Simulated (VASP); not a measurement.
Se: single point with PBE

The system is Se.

```
Se
1.0
    -2.84096    2.84096    1.37025
     2.84096   -2.84096    1.37025
     2.84096    2.84096   -1.37025
Se
2
Direct
  0.62500 0.87500 0.75000
  0.37500 0.12500 0.25000
```

| Item | Value |
| --- | --- |
| Program | VASP 6.6.1 |
| Task | single point |
| Functional | PBE |
| Potentials or basis | VASP PAW PBE potentials, release 64 (Se) |
| Cutoff | 520 eV |
| k mesh | 15 × 15 × 15 |
| Occupations | fermi-dirac, width 0.1 eV |
| Spin | no spin polarisation |
| Dipole correction | no |
| Further INCAR settings | ALGO = Normal; EDIFF = 1e-06; NBANDS = 13 |

* Pressure: 1.6 GPa
* Band gap on the k mesh: zero (bands 6 and 7 overlap by 3.64 eV)

Levels at points of the mesh, in eV from the Fermi level:
| k point | band 2 | band 3 | band 4 | band 5 | band 6 | band 7 | band 8 | band 9 | band 10 | band 11 |
| --- | --- | --- | --- | --- | --- | --- | --- | --- | --- | --- |
| (0.00, 0.00, 0.00) | -12.34 | -5.01 | -5.01 | 0.91 | 0.91 | 2.90 | 3.39 | 3.43 | 7.47 | 7.84 |

It took 87 s on 1 thread of Intel Xeon 8481C, on a shared host, peak memory 0.27 GiB.
